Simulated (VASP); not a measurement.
# InSb2As3 (P3m1) in VASP: a series of runs, part 2 of 2

VASP 6.6.1. Earlier steps stand in the parts before.

## 4. Single point, PBE

This run uses another cell than the first one, of 24.64 Å³/atom.

INCAR reads:

```
PREC = Accurate
ENCUT = 500
EDIFF = 1E-6
ISMEAR = 0
SIGMA = 0.2
LREAL = F
LASPH = T
NELM = 120
ALGO = Normal
ISIF = 2
LWAVE = F
LCHARG = F
GGA = PE
NBANDS = 28
GGA_COMPAT = F
```

KPOINTS reads:

```
regular mesh
0
Gamma
  5 5 2
```

POSCAR reads:

```
InSb2As3
1.0
    4.1257210014      0.0000000000      0.0000000000
   -2.0628605007      3.5729791961      0.0000000000
    0.0000000000      0.0000000000     10.0280377390
In Sb As
1 2 3
Direct
    0.0000000000      0.0000000000     -0.0094973780
    0.6666666667      0.3333333333      0.3175223888
    0.3333333333      0.6666666667      0.6546380368
    0.0000000000      0.0000000000      0.4752244381
    0.3333333333      0.6666666667      0.1412418720
    0.6666666667      0.3333333333      0.8108706422
```

Potentials or basis: VASP PAW PBE potentials, release 64 (In_d, Sb, As).

The run is started by

```
$ cat potpaw_PBE.64/In_d/POTCAR potpaw_PBE.64/Sb/POTCAR potpaw_PBE.64/As/POTCAR > POTCAR
$ mpirun -np 1 vasp_std > vasp.out
```

OUTCAR:

```text
PREC = Accurate
   ENCUT = 500
   EDIFF = 1E-6
   ISMEAR = 0
   LREAL = F
   LASPH = T
   NELM = 120
   ISIF = 2
   GGA = PE

 ion  position               nearest neighbor table
   1  0.000  0.000  0.991-   5 2.82   5 2.82   5 2.82   6 2.99   6 2.99   6 2.99
   2  0.667  0.333  0.318-   4 2.86   4 2.86   4 2.86   5 2.97   5 2.97   5 2.97
   3  0.333  0.667  0.655-   6 2.85   6 2.85   6 2.85   4 2.99   4 2.99   4 2.99
   4  0.000  0.000  0.475-   2 2.86   2 2.86   2 2.86   3 2.99   3 2.99   3 2.99
   5  0.333  0.667  0.141-   1 2.82   1 2.82   1 2.82   2 2.97   2 2.97   2 2.97
   6  0.667  0.333  0.811-   3 2.85   3 2.85   3 2.85   1 2.99   1 2.99   1 2.99

  LATTYP: Found a hexagonal cell.
 ALAT       =     4.1257210014
 C/A-ratio  =     2.4306146091

  Lattice vectors:

 A1 = (   4.1257210014,   0.0000000000,   0.0000000000)
 A2 = (  -2.0628605007,   3.5729791961,   0.0000000000)
 A3 = (   0.0000000000,   0.0000000000,  10.0280377390)

Analysis of symmetry for initial positions (statically):
=====================================================================
 Subroutine PRICEL returns:
 Original cell was already a primitive cell.
[... 168 lines left out ...]
 fundamental gap:      0.2357776624
 Fermi energy:         6.3272252825

 k-point     1 :       0.0000    0.0000    0.0000
  band No.  band energies     occupation
      1      -8.0824      2.00000
      2      -8.0824      2.00000
      3      -8.0464      2.00000
      4      -8.0145      2.00000
      5      -8.0145      2.00000
      6      -6.8749      2.00000
[... 299 lines left out ...]
     27      11.3798      0.00000
     28      12.4643      0.00000

------------------------ aborting loop because EDIFF is reached ----------------------------------------

  FORCE on cell =-STRESS in cart. coord.  units (eV):
  Direction    XX          YY          ZZ          XY          YZ          ZX
  --------------------------------------------------------------------------------------
  -------------------------------------------------------------------------------------
  Total        0.0407437      0.0407437     -0.0027775      0.0000000      0.0000000      0.0000000
  in kB        0.4415953      0.4415953     -0.0301038      0.0000000      0.0000000      0.0000000
  external PRESSURE =       0.2843622 kB  Pullay stress =       0.0000000 kB

 VOLUME and BASIS-vectors are now :
 -----------------------------------------------------------------------------
  energy-cutoff  :      500.00
  volume of cell :      147.82
      direct lattice vectors                 reciprocal lattice vectors
     4.125721001  0.000000000  0.000000000     0.242381877  0.139939242  0.000000000
    -2.062860501  3.572979196  0.000000000     0.000000000  0.279878484  0.000000000
     0.000000000  0.000000000 10.028037739     0.000000000  0.000000000  0.099720407

 POSITION                                       TOTAL-FORCE (eV/Angst)
 -----------------------------------------------------------------------------------
      0.00000      0.00000      9.93280        -0.000000     -0.000000     -0.014076
      2.06286      1.19099      3.18413        -0.000000     -0.000000     -0.059166
     -0.00000      2.38199      6.56473        -0.000000      0.000000     -0.083044
      0.00000      0.00000      4.76557        -0.000000     -0.000000      0.068245
     -0.00000      2.38199      1.41638         0.000000      0.000000      0.050060
      2.06286      1.19099      8.13144         0.000000     -0.000000      0.037981
 -----------------------------------------------------------------------------------
    total drift:                               -0.000000     -0.000000      0.000087

  FREE ENERGIE OF THE ION-ELECTRON SYSTEM (eV)
  ---------------------------------------------------
  free  energy   TOTEN  =       -24.8812024094 eV

  energy  without entropy=      -24.8596991443  energy(sigma->0) =      -24.87045078
```

OSZICAR:

```text
N       E                     dE             d eps       ncg     rms          rms(c)
DAV:   1     0.262363738110E+03    0.26236E+03   -0.14554E+04   560   0.120E+03
DAV:   2     0.453876009582E+01   -0.25782E+03   -0.24817E+03   576   0.283E+02
DAV:   3    -0.240886996358E+02   -0.28627E+02   -0.27910E+02   720   0.981E+01
DAV:   4    -0.252145840926E+02   -0.11259E+01   -0.11164E+01   648   0.198E+01
DAV:   5    -0.252538906354E+02   -0.39307E-01   -0.39253E-01   868   0.414E+00    0.538E+00
DAV:   6    -0.248711148864E+02    0.38278E+00   -0.80917E-01   740   0.628E+00    0.320E+00
DAV:   7    -0.248789775611E+02   -0.78627E-02   -0.33398E-01   696   0.281E+00    0.119E+00
DAV:   8    -0.248805033228E+02   -0.15258E-02   -0.20429E-02   664   0.763E-01    0.388E-01
DAV:   9    -0.248808952364E+02   -0.39191E-03   -0.29702E-03   692   0.336E-01    0.151E-01
DAV:  10    -0.248811401663E+02   -0.24493E-03   -0.48453E-04   636   0.120E-01    0.553E-02
DAV:  11    -0.248811911183E+02   -0.50952E-04   -0.69372E-05   664   0.468E-02    0.223E-02
DAV:  12    -0.248812016431E+02   -0.10525E-04   -0.15010E-05   636   0.212E-02    0.618E-03
DAV:  13    -0.248812024094E+02   -0.76635E-06   -0.14845E-06   488   0.673E-03
   1 F= -.24881202E+02 E0= -.24870451E+02  d E =-.215033E-01
```

It took 39 s on 1 thread of Intel Xeon 8481C, shared host; peak memory 0.27 GiB.

What came out:

* Free energy: -24.8812 eV
* Pressure: 0.0 GPa
* Largest force: 0.083 eV/Å
* Band gap on the k mesh: zero (bands 19 and 20 overlap by 0.73 eV)

Forces on the atoms (eV/Å):
```
In   0.000  0.000 -0.014
Sb   0.000  0.000 -0.059
Sb   0.000  0.000 -0.083
As   0.000  0.000  0.068
As   0.000  0.000  0.050
As   0.000  0.000  0.038
```

Caveat: semilocal functionals underestimate gaps, and a narrow one can read as zero; spin-orbit coupling is left out, which moves the levels of the heavy elements.

## 5. Single point, PBE

This run uses another cell than the first one, of 28.42 Å³/atom.

Edit INCAR of step 4 so:

```diff
@@ -11,4 +11,6 @@
 LWAVE = F
-LCHARG = F
+LCHARG = T
 GGA = PE
+LELF = T
+LVHAR = T
 NBANDS = 28
```

KPOINTS reads:

```
regular mesh
0
Gamma
  4 4 2
```

POSCAR reads:

```
InSb2As3
1.0
    4.6519058480      0.0000000000      0.0000000000
   -2.3259529240      4.0286686404      0.0000000000
    0.0000000000      0.0000000000      9.0976432553
In Sb As
1 2 3
Direct
    0.0000000000      0.0000000000      0.0409445641
    0.6666666667      0.3333333333      0.2685010676
    0.6666666667      0.3333333333      0.7324709499
    0.3333333333      0.6666666667      0.9337492524
    0.3333333333      0.6666666667      0.6494629727
    0.0000000000      0.0000000000      0.3748702034
```

The run is started by

```
$ cat potpaw_PBE.64/In_d/POTCAR potpaw_PBE.64/Sb/POTCAR potpaw_PBE.64/As/POTCAR > POTCAR
$ mpirun -np 1 vasp_std > vasp.out
```

It took 56 s on 1 thread of Intel Xeon 8481C, shared host; peak memory 0.3 GiB.

Results (log left out):

```yaml
Free_energy: -23.6414 eV
Pressure: -0.3 GPa
Largest_force: 0.084 eV/Å
Band_gap_on_the_k_mesh: zero (bands 19 and 20 overlap by 0.52 eV)
```

Forces on the atoms (eV/Å):
```
In   0.000  0.000 -0.027
Sb   0.000  0.000 -0.024
Sb   0.000  0.000  0.051
As   0.000  0.000  0.079
As   0.000  0.000 -0.084
As   0.000  0.000  0.004
```

Stress tensor (GPa, compression positive):
```
-0.47  0.00  0.00
 0.00 -0.47  0.00
 0.00  0.00  0.19
```

Levels at points of the mesh, in eV from the Fermi level:
```
           k point  band 17  band 18  band 19  band 20  band 21  band 22
(0.00, 0.00, 0.00)    -0.93    -0.93    -0.63     0.60     0.70     0.70
(0.50, 0.00, 0.00)    -1.85    -1.68    -0.45     0.18     1.46     2.03
(0.00, 0.00, 0.50)    -1.03    -0.96    -0.96     0.15     0.48     0.48
(0.50, 0.00, 0.50)    -1.34    -1.16    -1.01    -0.31     1.99     2.19
```

Caveat: the k points lie up to 0.39 Å⁻¹ apart, too coarse for converged energies and pressures of a metal; semilocal functionals underestimate gaps, and a narrow one can read as zero; spin-orbit coupling is left out, which moves the levels of the heavy elements.

## 6. Summary

```tsv
cell	k mesh	smearing	gap on the mesh (eV)	pressure (GPa)	largest force (eV/Å)
a = 4.881, b = 4.881, c = 8.814 Å, angles 90.0, 90.0, 120.0°, 6 atoms, atomic positions A	6 × 6 × 2	gaussian 0.1 eV	none	-0.3	0.15
a = 4.839, b = 4.839, c = 9.013 Å, angles 90.0, 90.0, 120.0°, 6 atoms, atomic positions B	6 × 6 × 4	gaussian 0.1 eV	none	0.1	0.04
a = 4.126, b = 4.126, c = 10.028 Å, angles 90.0, 90.0, 120.0°, 6 atoms, atomic positions C	5 × 5 × 2	gaussian 0.2 eV	none	0.0	0.08
a = 4.652, b = 4.652, c = 9.098 Å, angles 90.0, 90.0, 120.0°, 6 atoms, atomic positions D	4 × 4 × 2	gaussian 0.2 eV	none	-0.3	0.08
```

Alike in all rows: task single point; level PBE; potentials or basis VASP PAW PBE potentials, release 64 (In_d, Sb, As); no spin polarisation; cutoff (eV) 500.

Caveats: some runs use coarse meshes; spin-orbit coupling is left out, which moves the levels of the heavy elements; semilocal functionals underestimate gaps, and a narrow one can read as zero (at least some runs).

Total energies depend on the potentials used, so only differences within one code and one set of settings carry meaning.

The gap in the log of VASP goes by the Fermi energy; the results here count the filled bands.